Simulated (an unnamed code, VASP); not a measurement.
Two plane-wave programs on SrCuB5

```
Sr Cu B
1.0
     4.15940    0.00000    0.00000
    -2.07970    3.60215    0.00000
     0.00000    0.00000    4.65045
Sr Cu B
1 1 5
Direct
  0.66667 0.33333 0.70581
  0.00000 0.00000 0.43886
  0.69871 0.98581 0.10935
  0.01419 0.71290 0.10935
  0.28710 0.30129 0.10935
  0.33333 0.66667 0.47386
  0.66667 0.33333 0.28032
```

Alike in both runs: task relaxation of cell and atoms; functional PBE; k mesh 6 × 6 × 4; occupations gaussian, width 0.1 eV; no spin polarisation.

|  | VASP | unnamed code |
| --- | --- | --- |
| version | VASP 6.6.1 | unnamed code |
| potentials or method | VASP PAW PBE potentials, release 64 (Sr_sv, Cu, B), cutoff 600 eV | scalar-relativistic, plane waves, PAW |
| valence electrons in the cell | 36 | 44 |

```tsv
	VASP	unnamed code	unnamed code less VASP
gap on the k mesh at the Fermi level, each at its own relaxed structure (eV)	none	none	-
relaxed volume (Å³/atom)	12.27	14.59	+2.324
relaxed cell length with the largest relative difference (Å)	3.666	4.540	+0.8741
```

A gap of «none» marks a metal or a gap that the smearing closes. One of these differences is far larger than is usual between the two programs; its cause wasn't traced. VASP's potentials hold 36 valence electrons a cell and the unnamed code's 44, so a difference there can come from the potentials and not from the codes.

Noted on VASP's run: the volume moved by over 15 %.

Time and hardware:

|  | VASP | unnamed code |
| --- | --- | --- |
| wall time | not given | 200 s |
| run on | 1 core | 1 thread |
| processor | Intel Xeon Platinum 8375C (Ice Lake) | Intel Xeon at 2.7 GHz |
| launch command | `mpirun -np 1 vasp_std > vasp.out` | `dft run input.yaml --threads 1 --pin off --max-ram 2560MiB --backend cpu --events-out ev --progress --plain --runs-dir out` |

Each run was timed once on a host shared with other jobs, which can slow it. The unnamed code's time covers its whole relaxation, of 24 steps. The unnamed code was a development build.
